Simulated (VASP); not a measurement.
Set up this calculation in VASP 6.6.1, as the native input.

```yaml
Task: single point
Functional: r2SCAN
Potentials_or_basis: VASP PAW PBE potentials, release 64 (Ca_sv, O)
Cutoff: 660 eV
k_mesh: 6 × 6 × 6
Occupations: methfessel-paxton, width 0.05 eV
Spin: no spin polarisation
Dipole_correction: no
Further_INCAR_settings: ALGO = Normal; EDIFF = 1e-06; NBANDS = 15
```

Crystal: CaO.

```
CELL_PARAMETERS angstrom
0.00000 2.39755 2.39755
2.39755 0.00000 2.39755
2.39755 2.39755 0.00000
ATOMIC_POSITIONS crystal
Ca 0.00000 0.00000 0.00000
O 0.50000 0.50000 0.50000
```

The input as run:

POSCAR

```
CaO
1.0
    0.0000000000      2.3975501188      2.3975501188
    2.3975501188      0.0000000000      2.3975501188
    2.3975501188      2.3975501188      0.0000000000
Ca O
1 1
Direct
    0.0000000000      0.0000000000      0.0000000000
    0.5000000000      0.5000000000      0.5000000000
```

INCAR.step1

```
PREC     = Accurate       # precision mode
ENCUT    = 660            # plane-wave cutoff, eV
ISMEAR   = 1              # smearing method
SIGMA    = 0.05           # smearing width, eV
LREAL    = False          # projectors in reciprocal space
LASPH    = True           # aspherical terms in the spheres
NELM     = 120            # most SCF steps
NBANDS   = 15             # bands
GGA      = PE             # functional
ALGO     = Normal         # electronic algorithm
EDIFF    = 1E-5           # SCF threshold, eV
LWAVE    = True           # write WAVECAR
LCHARG   = False          # write CHGCAR
GGA_COMPAT= False
```

INCAR.step2

```
PREC     = Accurate       # precision mode
ENCUT    = 660            # plane-wave cutoff, eV
EDIFF    = 1E-6           # SCF threshold, eV
ISMEAR   = 1              # smearing method
SIGMA    = 0.05           # smearing width, eV
LREAL    = False          # projectors in reciprocal space
LASPH    = True           # aspherical terms in the spheres
NELM     = 120            # most SCF steps
ALGO     = Normal         # electronic algorithm
ISIF     = 2              # what is computed and relaxed
LWAVE    = False          # write WAVECAR
LCHARG   = False          # write CHGCAR
METAGGA  = R2SCAN         # meta-GGA
LMIXTAU  = True         
NBANDS   = 15             # bands
ISTART   = 1            
GGA_COMPAT= False
```

KPOINTS

```
Automatic mesh
0
Gamma
  6 6 6
```

Potentials or basis: VASP PAW PBE potentials, release 64 (Ca_sv, O).

Run with:

```bash
$ cat potpaw_PBE.64/Ca_sv/POTCAR potpaw_PBE.64/O/POTCAR > POTCAR
$ cp INCAR.step1 INCAR
$ mpirun -np 1 vasp_std > vasp.out
$ cp INCAR.step2 INCAR
$ mpirun -np 1 vasp_std > vasp.out
```

Results of the run:

```yaml
Pressure: 0.9 GPa
Band_gap_on_the_k_mesh: 4.19 eV (least direct gap 4.56 eV)
```

Caveat: the PAW data sets were made with another functional, which shifts forces and pressure a little.

It took 52 s on 1 thread of Intel(R) Xeon(R) Processor (Emerald Rapids), on a shared host, peak memory 0.17 GiB.
